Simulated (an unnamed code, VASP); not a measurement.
**Two plane-wave programs on CdSnO2**

Contents of INCAR:

```
PREC     = Accurate       # precision mode
ENCUT    = 600            # plane-wave cutoff, eV
EDIFF    = 1E-6           # SCF threshold, eV
ISMEAR   = 0              # smearing method
SIGMA    = 0.1            # smearing width, eV
LREAL    = F              # projectors in reciprocal space
LASPH    = T              # aspherical terms in the spheres
NELM     = 80             # most SCF steps
ALGO     = Normal         # electronic algorithm
ISIF     = 3              # what is computed and relaxed
LWAVE    = F              # write WAVECAR
LCHARG   = F              # write CHGCAR
GGA      = PE             # functional
IBRION   = 2              # ionic algorithm
NSW      = 90             # ionic steps
EDIFFG   = -0.04          # ionic threshold
```

The input KPOINTS:

```
regular mesh
0
Gamma
  6 6 4
```

POSCAR

```
CdSnO2
1.0
    2.9313427200      0.0000000000      0.0000000000
   -1.4656713600      2.5386172600      0.0000000000
    0.0000000000      0.0000000000      4.8258868600
Cd Sn O
1 1 2
Direct
    0.0000000000      0.0000000000      0.5000000000
    0.0000000000      0.0000000000      0.0000000000
    0.3333333300      0.6666666700      0.7672729800
    0.6666666700      0.3333333300      0.2327270200
```

Input for the unnamed code:

```yaml
crystal:
  lattice:
    - [2.93134272, 0.0, 0.0]
    - [-1.46567136, 2.53861726, 0.0]
    - [0.0, 0.0, 4.82588686]
  atoms:
    - { symbol: Cd, position: [0.0, 0.0, 0.5] }
    - { symbol: Sn, position: [0.0, 0.0, 0.0] }
    - { symbol: O, position: [0.33333333, 0.66666667, 0.76727298] }
    - { symbol: O, position: [0.66666667, 0.33333333, 0.23272702] }
basis:
  ecutwfc: 420
kpoints:
  mp_grid: { grid: [6, 6, 4] }
hamiltonian:
  xc: pbe
scf:
  occupations: { method: gaussian, width: 0.1 }
  lower_state_search: "off"
output:
  forces: true
  stress: true
  eigenvalues: true
relax:
  adjacent_minimum: "off"
  f_tol: 0.04
  max_steps: 70
  cell: { stress_tol: 0.4 }
```

Alike in both runs: task relaxation of cell and atoms; functional PBE; k mesh 6 × 6 × 4; occupations gaussian, width 0.1 eV; no spin polarisation.

|  | VASP | unnamed code |
| --- | --- | --- |
| version | VASP 6.6.1 | unnamed code |
| potentials or method | VASP PAW PBE potentials, release 64 (Cd, Sn_d, O) | scalar-relativistic, plane waves, PAW |
| plane-wave cutoff (eV) | 600 | 420 |
| valence electrons in the cell | 38 | 46 |

The unnamed code gave:

```
gap on the k mesh at the Fermi level, each at its own relaxed structure (eV)  : none
relaxed volume (Å³/atom)                                                      : 15.36
relaxed length of the cell vector where the two differ most in proportion (Å) : 6.098
```

Which values does VASP return?

gap on the k mesh at the Fermi level, each at its own relaxed structure (eV): none; relaxed volume (Å³/atom): 15.12; relaxed length of the cell vector where the two differ most in proportion (Å): 6.041.

A gap of «none» marks a metal or a gap that the smearing closes. VASP's potentials hold 38 valence electrons a cell and the unnamed code's 46, so a difference there can come from the potentials and not from the codes.

The k mesh is coarse, so the values compare programs but aren't converged. Noted on VASP's run: the volume moved by over 15 %.

Run times:

|  | unnamed code | VASP |
| --- | --- | --- |
| wall time | 17 s | not given |
| run on | 1 thread | 1 core |
| processor | Intel Xeon 6975P-C (Granite Rapids) | virtual AMD Turin |
| launch command | `dft run input.yaml --threads 1 --pin off --max-ram 2048MiB --backend cpu --events-out ev --progress --plain --runs-dir out` | `mpirun -np 1 vasp_std > vasp.out` |

Each run was timed once on a shared host, so it is rough. The unnamed code's time covers its whole relaxation, of 14 steps. The unnamed code was a development build.
